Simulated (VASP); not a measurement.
A run of VASP 6.6.1:

The input INCAR:

```
ALGO = Fast
EDIFF = 1E-7
ENCUT = 520
GGA = PE
ISIF = 2
ISMEAR = 0
LASPH = True
LCHARG = False
LREAL = False
LWAVE = False
NBANDS = 26
NELM = 80
PREC = Accurate
SIGMA = 0.2
```

Contents of KPOINTS:

```
k-points
0
Gamma
  4 4 2
```

File POSCAR:

```
BiSb4
1.0
    4.4096757753      0.0000000000      0.0000000000
    0.0000000000      4.4096757753      0.0000000000
    0.0000000000      0.0000000000      8.2289526533
Sb Bi
4 1
Direct
    0.0000000000      0.5000000000      0.6959381727
    0.5000000000      0.0000000000      0.6959381727
    0.0000000000      0.5000000000      0.3040618273
    0.5000000000      0.0000000000      0.3040618273
    0.0000000000      0.0000000000      0.0000000000
```

Potentials or basis: VASP PAW PBE potentials, release 64 (Sb, Bi_d).

Command:

```sh
$ cat potpaw_PBE.64/Sb/POTCAR potpaw_PBE.64/Bi_d/POTCAR > POTCAR
$ mpirun -np 1 vasp_std > vasp.out
```

Hardware: 1 thread of Oxide Virtual Turin-like Processor (shared host).

Question: How long does it take, and how much memory?

Answer: It took 87 s on 1 thread of Oxide Virtual Turin-like Processor, with other jobs on the host, peak memory 0.25 GiB. Counts: scf iterations 15, k points 12.
